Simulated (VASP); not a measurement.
# Li6Fe2Se (P-3m1) in VASP: notebook, part 2 of 2

VASP 6.6.1. The steps go on from the part before.

## Step 4: Single point, PBE, collinear spin, ferromagnetic start

This run uses another cell than the first one, of 17.70 Å³/atom.

INCAR reads:

```
SYSTEM = Li6Fe2Se
PREC     = Accurate       ! precision mode
ENCUT    = 520            ! plane-wave cutoff, eV
EDIFF    = 1E-6           ! SCF threshold, eV
ISMEAR   = 0              ! smearing method
SIGMA    = 0.1            ! smearing width, eV
LREAL    = .False.        ! projectors in reciprocal space
LASPH    = .True.         ! aspherical terms in the spheres
NELM     = 150            ! most SCF steps
ALGO     = Normal         ! electronic algorithm
ISIF     = 2              ! what is computed and relaxed
LWAVE    = .False.        ! write WAVECAR
LCHARG   = .False.        ! write CHGCAR
ISPIN    = 2              ! spin polarisation
MAGMOM   = 0 0 0 0 0 0 3.36 3.36 0 ! initial moments
LORBIT   = 11             ! projections on sites
LMAXMIX  = 4              ! l up to which the mixer works
GGA      = PE             ! functional
NBANDS   = 34             ! bands
```

KPOINTS reads:

```
regular mesh
0
Gamma
  6 6 8
  0 0 0
```

POSCAR reads:

```
Li6Fe2Se
1.0
    6.3270674037      0.0000000000      0.0000000000
   -3.1635337018      5.4794011031      0.0000000000
    0.0000000000      0.0000000000      4.5938688365
Li Fe Se
6 2 1
Direct
    0.8124614423      0.1875385577      0.2648612397
    0.8124614423      0.6249228846      0.2648612397
    0.3750771154      0.1875385577      0.2648612397
    0.1875385577      0.8124614423      0.7351387603
    0.1875385577      0.3750771154      0.7351387603
    0.6249228846      0.8124614423      0.7351387603
    0.6666666667      0.3333333333      0.7516481655
    0.3333333333      0.6666666667      0.2483518345
    0.0000000000      0.0000000000      0.0000000000
```

Potentials or basis: VASP PAW PBE potentials, release 64 (Li_sv, Fe, Se).

Launch:

```sh
$ cat potpaw_PBE.64/Li_sv/POTCAR potpaw_PBE.64/Fe/POTCAR potpaw_PBE.64/Se/POTCAR > POTCAR
$ mpirun -np 1 vasp_std > vasp.out
```

OUTCAR:

```text
SYSTEM = Li6Fe2Se
   PREC = Accurate
   ENCUT = 520
   EDIFF = 1E-6
   ISMEAR = 0
   LREAL = .False.
   LASPH = .True.
   NELM = 150
   ISIF = 2
   ISPIN = 2
   LORBIT = 11
   GGA = PE

 ion  position               nearest neighbor table
   1  0.812  0.188  0.265-   9 2.39   7 2.75   7 2.85
   2  0.812  0.625  0.265-   9 2.39   7 2.75   7 2.85
   3  0.375  0.188  0.265-   9 2.39   7 2.75   7 2.85
   4  0.188  0.812  0.735-   9 2.39   8 2.75   8 2.85
   5  0.188  0.375  0.735-   9 2.39   8 2.75   8 2.85
   6  0.625  0.812  0.735-   9 2.39   8 2.75   8 2.85
   7  0.667  0.333  0.752-   1 2.75   3 2.75   2 2.75   1 2.85   3 2.85   2 2.85
   8  0.333  0.667  0.248-   4 2.75   6 2.75   5 2.75   4 2.85   6 2.85   5 2.85
   9  0.000  0.000  0.000-   1 2.39   4 2.39   3 2.39   6 2.39   5 2.39   2 2.39

  LATTYP: Found a hexagonal cell.
 ALAT       =     6.3270674037
 C/A-ratio  =     0.7260660498

  Lattice vectors:

 A1 = (   6.3270674037,   0.0000000000,   0.0000000000)
 A2 = (  -3.1635337018,   5.4794011031,   0.0000000000)
 A3 = (   0.0000000000,   0.0000000000,   4.5938688365)

Analysis of symmetry for initial positions (statically):
=====================================================================
 Subroutine PRICEL returns:
 Original cell was already a primitive cell.

 Routine SETGRP: Setting up the symmetry group for a
 hexagonal supercell.

 Subroutine GETGRP returns: Found 12 space group operations
 (whereof 12 operations were pure point group operations)
 out of a pool of 24 trial point group operations.

The static configuration has the point symmetry D_3d.

Analysis of symmetry for dynamics (positions and initial velocities):
=====================================================================
 Subroutine PRICEL returns:
 Original cell was already a primitive cell.

 Routine SETGRP: Setting up the symmetry group for a
 hexagonal supercell.

 Subroutine GETGRP returns: Found 12 space group operations
 (whereof 12 operations were pure point group operations)
 out of a pool of 24 trial point group operations.

The dynamic configuration has the point symmetry D_3d.

Analysis of structural, dynamic, and magnetic symmetry:
=====================================================================
 Subroutine PRICEL returns:
 Original cell was already a primitive cell.

 Routine SETGRP: Setting up the symmetry group for a
 hexagonal supercell.

 Subroutine GETGRP returns: Found 12 space group operations
 (whereof 12 operations were pure point group operations)
 out of a pool of 24 trial point group operations.

The overall configuration has the point symmetry D_3d.

 Subroutine INISYM returns: Found 12 space group operations
 (whereof 12 operations are pure point group operations),
 and found     1 'primitive' translations

----------------------------------------------------------------------------------------

                                     Primitive cell

  volume of cell :     159.2627

  direct lattice vectors                    reciprocal lattice vectors
     6.327067404  0.000000000  0.000000000     0.158051106  0.091250849  0.000000000
    -3.163533702  5.479401103  0.000000000     0.000000000  0.182501697  0.000000000
[... 114 lines left out ...]
   ISMEAR =     0;   SIGMA  =   0.10  broadening in eV -4-tet -1-fermi 0-gaus
   EFERMI_NEDOS =   21; number of points for ismear=-14 and -15
   IALGO  =     38    algorithm
   IMIX   =      4    mixing-type and parameters
     AMIX     =   0.40;   BMIX     =  1.00
     AMIX_MAG =   1.60;   BMIX_MAG =  1.00
  volume/ion in A,a.u.               =      17.70       119.42
  Fermi-wavevector in a.u.,A,eV,Ry     =   1.032896  1.951891 14.515716  1.066875
  Thomas-Fermi vector in A             =   2.167117
   LORBIT       =     11    0 simple, 1 ext, 2 COOP (PROOUT), +10 PAW based schemes
   GGA     = PE    functional components
   LHFCALC =     F    Hartree Fock is set to
   AEXX    =    0.0000 exact exchange contribution
   IVDW    =     0    specifies the selected vdW correction
   LEPSILON=     F    determine dielectric tensor
   LRPA    =     F    only Hartree local field effects (RPA)
 spin polarized calculation
 Gauss-broadening in eV      SIGMA  =   0.10
  energy-cutoff  :      520.00
  volume of cell :      159.26
 maximum number of plane-waves:      4308
 NGX is ok and might be reduce to    48

 number of electron      40.0000011 magnetization       5.7906680

 Free energy of the ion-electron system (eV)
  ---------------------------------------------------
  ext. energy  EPLUGINS =         0.00000000
  ---------------------------------------------------
  free energy    TOTEN  =       -30.09924652 eV

  energy without entropy =      -30.06038264  energy(sigma->0) =      -30.07981458

 E-fermi :   2.0546     XC(G=0):  -8.4784

 val. band max:        2.0518815733   @ k =   0.1667   0.1667   0.2500
 cond. band min:       2.0547373867   @ k =   0.1667   0.0000   0.3750
 fundamental gap:      0.0028558134
 Fermi energy:         2.0546261560

 spin component 1

 k-point     1 :       0.0000    0.0000    0.0000
  band No.  band energies     occupation
      1     -44.0152      1.00000
      2     -44.0023      1.00000
      3     -43.9971      1.00000
      4     -43.9971      1.00000
      5     -43.9910      1.00000
      6     -43.9910      1.00000
[... 829 lines left out ...]
     31       7.5372      0.00000
     32       8.1358      0.00000

 [... further k-points ...]

 spin component 2

 k-point     1 :       0.0000    0.0000    0.0000
  band No.  band energies     occupation
      1     -44.0440      1.00000
      2     -44.0308      1.00000
      3     -44.0255      1.00000
      4     -44.0255      1.00000
      5     -44.0193      1.00000
      6     -44.0193      1.00000
[... 829 lines left out ...]
     31       7.5557      0.00000
     32       8.3583      0.00000

 [... further k-points ...]

 [bands above 32 left out]

------------------------ aborting loop because EDIFF is reached ----------------------------------------

  FORCE on cell =-STRESS in cart. coord.  units (eV):
  Direction    XX          YY          ZZ          XY          YZ          ZX
  --------------------------------------------------------------------------------------
  -------------------------------------------------------------------------------------
  Total       -0.0040547     -0.0040547     -0.1073237     -0.0000000      0.0000000     -0.0000000
  in kB       -0.0407899     -0.0407899     -1.0796721     -0.0000000      0.0000000     -0.0000000
  external PRESSURE =      -0.3870840 kB  Pullay stress =       0.0000000 kB

 VOLUME and BASIS-vectors are now :
 -----------------------------------------------------------------------------
  energy-cutoff  :      520.00
  volume of cell :      159.26
      direct lattice vectors                 reciprocal lattice vectors
     6.327067404  0.000000000  0.000000000     0.158051106  0.091250849  0.000000000
    -3.163533702  5.479401103  0.000000000     0.000000000  0.182501697  0.000000000
     0.000000000  0.000000000  4.593868837     0.000000000  0.000000000  0.217681444

 POSITION                                       TOTAL-FORCE (eV/Angst)
 -----------------------------------------------------------------------------------
      4.54721      1.02760      1.21674        -0.008943      0.005163      0.004802
      3.16353      3.42420      1.21674        -0.000000     -0.010326      0.004802
      1.77985      1.02760      1.21674         0.008943      0.005163      0.004802
     -1.38368      4.45180      3.37713         0.008943     -0.005163     -0.004802
      0.00000      2.05520      3.37713         0.000000      0.010326     -0.004802
      1.38368      4.45180      3.37713        -0.008943     -0.005163     -0.004802
      3.16353      1.82647      3.45297        -0.000000      0.000000     -0.008059
     -0.00000      3.65293      1.14090        -0.000000     -0.000000      0.008059
      0.00000      0.00000      0.00000        -0.000000      0.000000      0.000000
 -----------------------------------------------------------------------------------
    total drift:                                0.000000      0.000000      0.000000

  FREE ENERGIE OF THE ION-ELECTRON SYSTEM (eV)
  ---------------------------------------------------
  free  energy   TOTEN  =       -30.0992465234 eV

  energy  without entropy=      -30.0603826395  energy(sigma->0) =      -30.07981458

 total charge

# of ion       s       p       d       tot
------------------------------------------
    1        2.031   0.059   0.000   2.090
    2        2.031   0.059   0.000   2.090
    3        2.031   0.059   0.000   2.090
    4        2.031   0.059   0.000   2.090
    5        2.031   0.059   0.000   2.090
    6        2.031   0.059   0.000   2.090
    7        0.435   0.145   6.100   6.680
    8        0.435   0.145   6.100   6.680
    9        1.443   2.487   0.012   3.942
--------------------------------------------------
tot         14.498   3.133  12.212  29.842

 magnetization (x)

# of ion       s       p       d       tot
------------------------------------------
    1       -0.004  -0.007   0.000  -0.012
    2       -0.004  -0.007   0.000  -0.012
    3       -0.004  -0.007   0.000  -0.012
    4       -0.004  -0.007   0.000  -0.012
    5       -0.004  -0.007   0.000  -0.012
    6       -0.004  -0.007   0.000  -0.012
    7        0.066  -0.001   2.950   3.015
    8        0.066  -0.001   2.950   3.015
    9        0.004   0.032  -0.001   0.034
--------------------------------------------------
tot          0.109  -0.013   5.899   5.995
```

Run time: 15 min. Hardware: 1 thread of Intel Xeon (Emerald Rapids), shared host; peak memory 0.57 GiB.

Results:

- Free energy: -30.0992 eV
- Largest force: 0.011 eV/Å
- Net moment: 5.79 μB per cell
- Site moments: Li -0.01; Fe +3.02; Se +0.03 μB
- Valence electrons inside the program's atomic spheres: Li 2.09; Fe 6.68; Se 3.94

Forces in eV/Å, atoms in the order of the input:
```
Li  -0.009  0.005  0.005
Li   0.000 -0.010  0.005
Li   0.009  0.005  0.005
Li   0.009 -0.005 -0.005
Li   0.000  0.010 -0.005
Li  -0.009 -0.005 -0.005
Fe   0.000  0.000 -0.008
Fe   0.000  0.000  0.008
Se   0.000  0.000  0.000
```

Levels at points of the mesh, in eV from the Fermi level:
Spin up:
```
           k point  band 19  band 20  band 21  band 22  band 23  band 24  band 25  band 26  band 27  band 28
(0.00, 0.00, 0.00)    -2.23    -2.10    -2.10    -0.61    -0.45    -0.45     0.39     3.30     3.30     3.42
(0.50, 0.00, 0.00)    -2.25    -2.08    -2.06    -1.83     0.43     0.82     1.96     2.35     2.97     3.54
(0.00, 0.00, 0.50)    -2.32    -2.11    -2.06    -2.06     0.47     0.47     0.74     0.78     1.57     1.57
(0.50, 0.00, 0.50)    -2.17    -2.14    -1.99    -0.93    -0.73    -0.52     0.55     2.24     2.53     2.87
```
Spin down:
```tsv
k point	band 15	band 16	band 17	band 18	band 19	band 20
(0.00, 0.00, 0.00)	-0.32	-0.32	-0.25	-0.25	-0.02	0.67
(0.50, 0.00, 0.00)	-0.43	-0.23	-0.15	-0.05	0.33	0.34
(0.00, 0.00, 0.50)	-0.47	-0.47	0.16	0.16	0.26	0.26
(0.50, 0.00, 0.50)	-0.67	-0.57	-0.03	0.06	0.14	0.49
```

Caveat: the cutoff is under 1.25 times the usual one of these potentials, so pressure, stress and relaxed cells hold a basis-set (Pulay) error; the run started ferromagnetic, and an antiferromagnetic order may lie lower in energy. With open d or f shells a metallic result of PBE can be an artefact of self-interaction; +U or a hybrid may open a gap.

## Step 5: The runs side by side

```tsv
cell	k mesh	gap on the mesh (eV)	moment (μB)	largest force (eV/Å)
a = 5.275, b = 5.275, c = 4.187 Å, angles 90.0, 90.0, 120.0°, 9 atoms, atomic positions A	6 × 6 × 4	none	5.06	11.39
a = 6.341, b = 6.341, c = 4.638 Å, angles 90.0, 90.0, 120.0°, 9 atoms, atomic positions B	6 × 6 × 4	none	5.76	0.03
a = 6.327, b = 6.327, c = 4.594 Å, angles 90.0, 90.0, 120.0°, 9 atoms, atomic positions C	6 × 6 × 8	none	5.79	0.01
```

Alike in all rows: task single point; level PBE; potentials or basis VASP PAW PBE potentials, release 64 (Li_sv, Fe, Se); spin collinear, ferromagnetic start; cutoff (eV) 520; smearing gaussian 0.1 eV.

Caveats: some runs use coarse meshes; the cutoff is under 1.25 times the usual one of these potentials, so pressure, stress and relaxed cells hold a basis-set (Pulay) error; the run started ferromagnetic, and an antiferromagnetic order may lie lower in energy; atoms lie so close that the PAW spheres overlap strongly, which falsifies energies and pressures (at least some runs); forces of over 1 eV/Å act on the atoms, so gaps and moduli don't describe the material at rest (at least some runs).

Total energies depend on the potentials used, so only differences within one code and one set of settings carry meaning.
